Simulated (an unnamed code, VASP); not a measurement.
**Two plane-wave programs on TiO**

```
Ti O
1.0
     3.14549    0.00000    0.00000
     0.00000    3.14549    0.00000
     0.00000    0.00000    4.86024
Ti O
2 2
Direct
  0.00000 0.50000 0.00000
  0.50000 0.00000 0.50000
  0.00000 0.03815 0.25000
  0.00000 0.00000 0.75000
```

Alike in both runs: task single point; functional PBEsol; k mesh 10 × 10 × 6; occupations gaussian, width 0.05 eV; collinear spin.

|  | VASP | unnamed code |
| --- | --- | --- |
| version | VASP 6.6.1 | unnamed code |
| potentials or method | VASP PAW PBE potentials, release 64 (Ti_sv, O), cutoff 520 eV | scalar-relativistic, plane waves, PAW |
| valence electrons in the cell | 36 | 36 |

|  | VASP | unnamed code | unnamed code less VASP |
| --- | --- | --- | --- |
| pressure (GPa) | 1.2 | 0.7 | -0.52 |
| traceless stress, the component that is largest in VASP (GPa) | -4.24 | -4.13 | +0.109 |
| rms of the force components (eV/Å) | 0.396 | 0.387 | -0.0081 |
| net moment per atom (μB) | 0.00 | 0.00 | 0.000 |

VASP's potentials were made for PBE, not for PBEsol. Atom by atom the forces differ by 0.010 eV/Å (rms over components). The functional is the same, so the differences come from potentials, cutoffs and numerics. The unnamed code's warnings: seeded moment not kept.
